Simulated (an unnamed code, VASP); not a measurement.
## Ba: VASP beside the unnamed code

File INCAR:

```
  PREC = Accurate
  ENCUT = 520
  EDIFF = 1E-7
  ISMEAR = -1
  SIGMA = 0.1
  LREAL = F
  LASPH = T
  NELM = 80
  ALGO = Normal
  ISIF = 2
  LWAVE = F
  LCHARG = F
  GGA = PE
  NBANDS = 17
```

File KPOINTS:

```
Automatic mesh
0
Gamma
  10 10 7
```

Contents of POSCAR:

```
Ba
1.0
   -3.9243502893      3.9233507258      2.1243667990
    3.9233507258     -3.9243502893      2.1243667990
    3.9261771582      3.9261771582     -2.1261975015
Ba
2
Direct
    0.0000490125      0.9999509875      0.0000000000
    0.7499509875      0.2500490125      0.5000000000
```

Input for the unnamed code:

```yaml
crystal:
  lattice:
    - [-3.9243502893, 3.9233507258, 2.124366799]
    - [3.9233507258, -3.9243502893, 2.124366799]
    - [3.9261771582, 3.9261771582, -2.1261975015]
  atoms:
    - { symbol: Ba, position: [4.90125e-05, 0.9999509875, 0.0] }
    - { symbol: Ba, position: [0.7499509875, 0.2500490125, 0.5] }
hamiltonian:
  xc: pbe
  pseudopotentials:
    kind: paw
    paw:
      Ba: "pseudopotentials/Ba.paw"
basis:
  ecutwfc: 420
  fft_grid_basis: typed
kpoints:
  mp_grid: { grid: [10, 10, 7], shift: [0, 0, 0] }
magnetization:
  spin_polarized: false
scf:
  occupations: { method: fermi_dirac, width: 0.1 }
  lower_state_search: "off"
output:
  stress: true
  write_density: true
  write_potential: true
  elf: true
  volumetric_format: npy
```

Alike in both runs: task single point; functional PBE; k mesh 10 × 10 × 7; occupations fermi-dirac, width 0.1 eV; no spin polarisation.

|  | VASP | unnamed code |
| --- | --- | --- |
| version | VASP 6.6.1 | unnamed code |
| potentials or method | VASP PAW PBE potentials, release 64 (Ba_sv) | plane waves (420 eV) with PAW, scalar-relativistic |
| plane-wave cutoff (eV) | 520 | 420 |
| valence electrons in the cell | 20 | 20 |

|  | VASP | unnamed code | unnamed code less VASP |
| --- | --- | --- | --- |
| pressure (GPa) | -0.4 | -0.5 | -0.06 |

Neither program's run includes spin-orbit coupling.

Cost of the runs:

- unnamed code: 41 s of wall time on 1 thread of an Intel Xeon Platinum 8259CL (Skylake/Cascade Lake), started by `dft run input.yaml --threads 1 --pin off --max-ram 3584MiB --backend cpu --events-out ev --progress --plain --runs-dir out`.

Each run was timed once on a shared host, so it is rough. A time includes anything else that the run computed. The unnamed code was a development build.
